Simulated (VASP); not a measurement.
# Cd (Fm-3m) in VASP: notebook

Runs on Cd. Level: PBE. Tasks: single point.

All numbers are computed with VASP 6.6.1; they aren't measurements. Logs are shortened: lines on timing, memory, paths and dates and some standing lists are left out, and cuts for length are marked.

## 1. The cell of the first run

The structure is cubic, space group Fm-3m (No. 225). The conventional cell has a = 5.242 Å, b = 5.242 Å, c = 5.242 Å, α = 90.00°, β = 90.00°, γ = 90.00°. Cd (site symmetry m-3m) has 12 Cd at 3.71 Å within 4.9 Å.

This isn't the form of Cd at room conditions, which is hcp.

## 2. Single point, PBE (Hg replaced by Cd, lengths x 1.055, strained)

INCAR reads:

```
SYSTEM = Cd
ALGO = Normal
EDIFF = 1E-6
ENCUT = 500
GGA = PE
GGA_COMPAT = .False.
ISIF = 2
ISMEAR = 0
LASPH = .True.
LCHARG = .False.
LREAL = .False.
LWAVE = .False.
NBANDS = 12
NELM = 120
PREC = Accurate
SIGMA = 0.1
```

KPOINTS reads:

```
k-points
0
Gamma
  6 6 6
  0 0 0
```

POSCAR reads:

```
Cd
1.0
    0.0000000000      2.6212313173      2.6212313173
    2.6212313173      0.0000000000      2.6212313173
    2.6212313173      2.6212313173      0.0000000000
Cd
1
Direct
    0.0000000000      0.0000000000      0.0000000000
```

Potentials or basis: VASP PAW PBE potentials, release 64 (Cd).

Command:

```bash
> cat potpaw_PBE.64/Cd/POTCAR > POTCAR
> mpirun -np 1 vasp_std > vasp.out
```

OUTCAR:

```text
SYSTEM = Cd
   EDIFF = 1E-6
   ENCUT = 500
   GGA = PE
   ISIF = 2
   ISMEAR = 0
   LASPH = .True.
   LREAL = .False.
   NELM = 120
   PREC = Accurate

 ion  position               nearest neighbor table
   1  0.000  0.000  0.000-

  LATTYP: Found a face centered cubic cell.
 ALAT       =     5.2424626346

  Lattice vectors:

 A1 = (   0.0000000000,   2.6212313173,   2.6212313173)
 A2 = (   2.6212313173,   0.0000000000,   2.6212313173)
 A3 = (   2.6212313173,   2.6212313173,   0.0000000000)

Analysis of symmetry for initial positions (statically):
=====================================================================
 Subroutine PRICEL returns:
 Original cell was already a primitive cell.

 Routine SETGRP: Setting up the symmetry group for a
 face centered cubic supercell.

 Subroutine GETGRP returns: Found 48 space group operations
 (whereof 48 operations were pure point group operations)
 out of a pool of 48 trial point group operations.

The static configuration has the point symmetry O_h .

Analysis of symmetry for dynamics (positions and initial velocities):
=====================================================================
 Subroutine PRICEL returns:
 Original cell was already a primitive cell.

 Routine SETGRP: Setting up the symmetry group for a
 face centered cubic supercell.

 Subroutine GETGRP returns: Found 48 space group operations
 (whereof 48 operations were pure point group operations)
 out of a pool of 48 trial point group operations.

The dynamic configuration has the point symmetry O_h .

 Subroutine INISYM returns: Found 48 space group operations
 (whereof 48 operations are pure point group operations),
 and found     1 'primitive' translations

----------------------------------------------------------------------------------------

                                     Primitive cell

  volume of cell :      36.0202

  direct lattice vectors                    reciprocal lattice vectors
     0.000000000  2.621231317  2.621231317    -0.190750048  0.190750048  0.190750048
     2.621231317  0.000000000  2.621231317     0.190750048 -0.190750048  0.190750048
     2.621231317  2.621231317  0.000000000     0.190750048  0.190750048 -0.190750048

  length of vectors
     3.706980879  3.706980879  3.706980879     0.330388775  0.330388775  0.330388775

  position of ions in fractional coordinates (direct lattice)
     0.000000000  0.000000000  0.000000000

  ion indices of the primitive-cell ions
   primitive index   ion index
                 1           1

----------------------------------------------------------------------------------------

 KPOINTS: k-points

Automatic generation of k-mesh.
 Grid dimensions read from file:
 generate k-points for:    6    6    6

 Generating k-lattice:

  Cartesian coordinates                     Fractional coordinates (reciprocal lattice)
    -0.031791675  0.031791675  0.031791675     0.166666667  0.000000000  0.000000000
     0.031791675 -0.031791675  0.031791675     0.000000000  0.166666667  0.000000000
     0.031791675  0.031791675 -0.031791675     0.000000000  0.000000000  0.166666667

  Length of vectors
     0.055064796  0.055064796  0.055064796

  Shift w.r.t. Gamma in fractional coordinates (k-lattice)
     0.000000000  0.000000000  0.000000000

 Subroutine IBZKPT returns following result:
 ===========================================

 Found     16 irreducible k-points:

 Following reciprocal coordinates:
            Coordinates               Weight
  0.000000  0.000000  0.000000      1.000000
  0.166667  0.000000  0.000000      8.000000
  0.333333  0.000000  0.000000      8.000000
  0.500000  0.000000  0.000000      4.000000
  0.166667  0.166667  0.000000      6.000000
  0.333333  0.166667  0.000000     24.000000
[... 8 lines left out ...]
 -0.333333  0.333333  0.166667     24.000000
 -0.333333  0.500000  0.166667     12.000000
   k-points           NKPTS =     16   k-points in BZ     NKDIM =     16   number of bands    NBANDS=     12
   number of dos      NEDOS =    301   number of ions     NIONS =      1
   total plane-waves  NPLWV =  21952
   dimension x,y,z NGX =    28 NGY =   28 NGZ =   28
   dimension x,y,z NGXF=    56 NGYF=   56 NGZF=   56
   ions per type =               1
   NGX,Y,Z   is equivalent  to a cutoff of  12.56, 12.56, 12.56 a.u.
   NGXF,Y,Z  is equivalent  to a cutoff of  25.11, 25.11, 25.11 a.u.
 SYSTEM =  Cd
   PREC   = accura    normal or accurate (medium, high low for compatibility)
   ISTART =      0    job   : 0-new  1-cont  2-samecut
   ICHARG =      2    charge: 1-file 2-atom 10-const
   ISPIN  =      1    spin polarized calculation?
   LNONCOLLINEAR =      F non collinear calculations
   LSORBIT =      F    spin-orbit coupling
   LASPH  =      T    aspherical Exc in radial PAW
   ENCUT  =  500.0 eV  36.75 Ry    6.06 a.u.   6.76  6.76  6.76*2*pi/ulx,y,z
   NELM   =    120;   NELMIN=  2; NELMDL= -5     # of ELM steps
   EDIFF  = 0.1E-05   stopping-criterion for ELM
   LREAL  =      F    real-space projection
   EDIFFG = 0.1E-04   stopping-criterion for IOM
   NSW    =      0    number of steps for IOM
   IBRION =     -1    ionic relax: 0-MD 1-quasi-New 2-CG
   NFREE  =      0    steps in history (QN), initial steepest desc. (CG)
   ISIF   =      2    stress and relaxation
   ISYM   =      2    0-nonsym 1-usesym 2-fastsym
   POTIM  = 0.5000    time-step for ionic-motion
   TEBEG  =    0.0;   TEEND  =   0.0 temperature during run
   PSTRESS=    0.0 pullay stress
   NELECT =      12.0000    total number of electrons
   NUPDOWN=      -1.0000    fix difference up-down
   EMIN   =  10.00;   EMAX   =-10.00  energy-range for DOS
   EFERMI =   0.00;   METHOD = LEGACY
   ISMEAR =     0;   SIGMA  =   0.10  broadening in eV -4-tet -1-fermi 0-gaus
   EFERMI_NEDOS =   21; number of points for ismear=-14 and -15
   IALGO  =     38    algorithm
   IMIX   =      4    mixing-type and parameters
     AMIX     =   0.40;   BMIX     =  1.00
     AMIX_MAG =   1.60;   BMIX_MAG =  1.00
  volume/ion in A,a.u.               =      36.02       243.08
  Fermi-wavevector in a.u.,A,eV,Ry     =   1.134889  2.144628 17.523925  1.287972
  Thomas-Fermi vector in A             =   2.271593
   LORBIT       =      0    0 simple, 1 ext, 2 COOP (PROOUT), +10 PAW based schemes
   GGA     = PE    functional components
   LHFCALC =     F    Hartree Fock is set to
   AEXX    =    0.0000 exact exchange contribution
   IVDW    =     0    specifies the selected vdW correction
   LEPSILON=     F    determine dielectric tensor
   LRPA    =     F    only Hartree local field effects (RPA)
 non-spin polarized calculation
 Gauss-broadening in eV      SIGMA  =   0.10
  energy-cutoff  :      500.00
  volume of cell :       36.02
 maximum number of plane-waves:       941
   NGX = 13   NGY = 13   NGZ = 13

 number of electron      11.9999993 magnetization

 Free energy of the ion-electron system (eV)
  ---------------------------------------------------
  ext. energy  EPLUGINS =         0.00000000
  ---------------------------------------------------
  free energy    TOTEN  =        -0.42809632 eV

  energy without entropy =       -0.42478198  energy(sigma->0) =       -0.42643915

 E-fermi :   0.2734     XC(G=0):  -8.5281

 val. band max:        0.2481002173   @ k =  -0.3333   0.5000   0.1667
 cond. band min:       0.3609359485   @ k =   0.5000   0.5000   0.0000
 fundamental gap:      0.1128357312
 Fermi energy:         0.2733514201

 k-point     1 :       0.0000    0.0000    0.0000
  band No.  band energies     occupation
      1      -8.1522      2.00000
      2      -8.1522      2.00000
      3      -8.1522      2.00000
      4      -8.0116      2.00000
      5      -8.0116      2.00000
      6      -5.6939      2.00000
      7      10.3873      0.00000
      8      10.3873      0.00000
      9      10.3873      0.00000
     10      12.1050      0.00000
     11      13.6387      0.00000
     12      13.6387      0.00000

 k-point     2 :       0.1667    0.0000    0.0000
  band No.  band energies     occupation
      1      -8.1652      2.00000
      2      -8.1238      2.00000
      3      -8.1238      2.00000
      4      -8.0087      2.00000
      5      -8.0087      2.00000
      6      -5.2049      2.00000
      7       6.7487      0.00000
      8       9.7790      0.00000
      9       9.7790      0.00000
     10      11.5407      0.00000
     11      14.4800      0.00000
     12      14.5701      0.00000

 k-point     3 :       0.3333    0.0000    0.0000
  band No.  band energies     occupation
      1      -8.2095      2.00000
      2      -8.1300      2.00000
      3      -8.1300      2.00000
      4      -7.9373      2.00000
      5      -7.9373      2.00000
      6      -3.7068      2.00000
      7       2.4427      0.00000
      8       9.0293      0.00000
      9       9.0293      0.00000
     10      11.3297      0.00000
     11      12.9847      0.00000
     12      13.0593      0.00000
[... 166 lines left out ...]
 k-point    15 :      -0.3333    0.3333    0.1667
  band No.  band energies     occupation
      1      -8.1823      2.00000
      2      -8.1466      2.00000
      3      -8.0525      2.00000
      4      -7.9970      2.00000
      5      -7.8859      2.00000
      6      -0.5668      2.00000
      7       0.8654      0.00000
      8       3.6930      0.00000
      9       4.9863      0.00000
     10      11.5178      0.00000
     11      13.2136      0.00000
     12      15.8059      0.00000

 k-point    16 :      -0.3333    0.5000    0.1667
  band No.  band energies     occupation
      1      -8.2327      2.00000
      2      -8.2119      2.00000
      3      -7.9921      2.00000
      4      -7.9510      2.00000
      5      -7.8536      2.00000
      6       0.2481      1.27899
      7       1.1464      0.00000
      8       3.2439      0.00000
      9       3.6723      0.00000
     10      11.0991      0.00000
     11      11.5105      0.00000
     12      16.5925      0.00000

------------------------ aborting loop because EDIFF is reached ----------------------------------------

  FORCE on cell =-STRESS in cart. coord.  units (eV):
  Direction    XX          YY          ZZ          XY          YZ          ZX
  --------------------------------------------------------------------------------------
  -------------------------------------------------------------------------------------
  Total       -0.6168979     -0.6168979     -0.6168979      0.0000000      0.0000000      0.0000000
  in kB      -27.4396046    -27.4396046    -27.4396046      0.0000000      0.0000000      0.0000000
  external PRESSURE =     -27.4396046 kB  Pullay stress =       0.0000000 kB

 VOLUME and BASIS-vectors are now :
 -----------------------------------------------------------------------------
  energy-cutoff  :      500.00
  volume of cell :       36.02
      direct lattice vectors                 reciprocal lattice vectors
     0.000000000  2.621231317  2.621231317    -0.190750048  0.190750048  0.190750048
     2.621231317  0.000000000  2.621231317     0.190750048 -0.190750048  0.190750048
     2.621231317  2.621231317  0.000000000     0.190750048  0.190750048 -0.190750048

 POSITION                                       TOTAL-FORCE (eV/Angst)
 -----------------------------------------------------------------------------------
      0.00000      0.00000      0.00000         0.000000      0.000000      0.000000
 -----------------------------------------------------------------------------------
    total drift:                               -0.000000     -0.000000     -0.000000

  FREE ENERGIE OF THE ION-ELECTRON SYSTEM (eV)
  ---------------------------------------------------
  free  energy   TOTEN  =        -0.4280963204 eV

  energy  without entropy=       -0.4247819809  energy(sigma->0) =       -0.42643915
```

Wall time 12 s (1 thread of Intel Xeon 8259CL, shared host); peak memory 0.15 GiB.

Results:

```
Free energy            : -0.4281 eV
Pressure               : -2.7 GPa
Band gap on the k mesh : zero (bands 6 and 7 overlap by 0.83 eV)
```

Levels at points of the mesh, in eV from the Fermi level:
```
           k point  band 4  band 5  band 6  band 7  band 8  band 9
(0.00, 0.00, 0.00)   -8.28   -8.28   -5.97   10.11   10.11   10.11
(0.50, 0.00, 0.00)   -8.16   -8.16   -1.91   -0.86    8.47    8.47
(0.50, 0.50, 0.00)   -8.13   -8.13   -0.25    0.09    5.07    5.07
```

Caveat: the cell differs from its parent crystal (Hg replaced by Cd, lengths x 1.055, strained).

(Part 1 of 2 ends here.)

The gap in the log of VASP goes by the Fermi energy; the results here count the filled bands.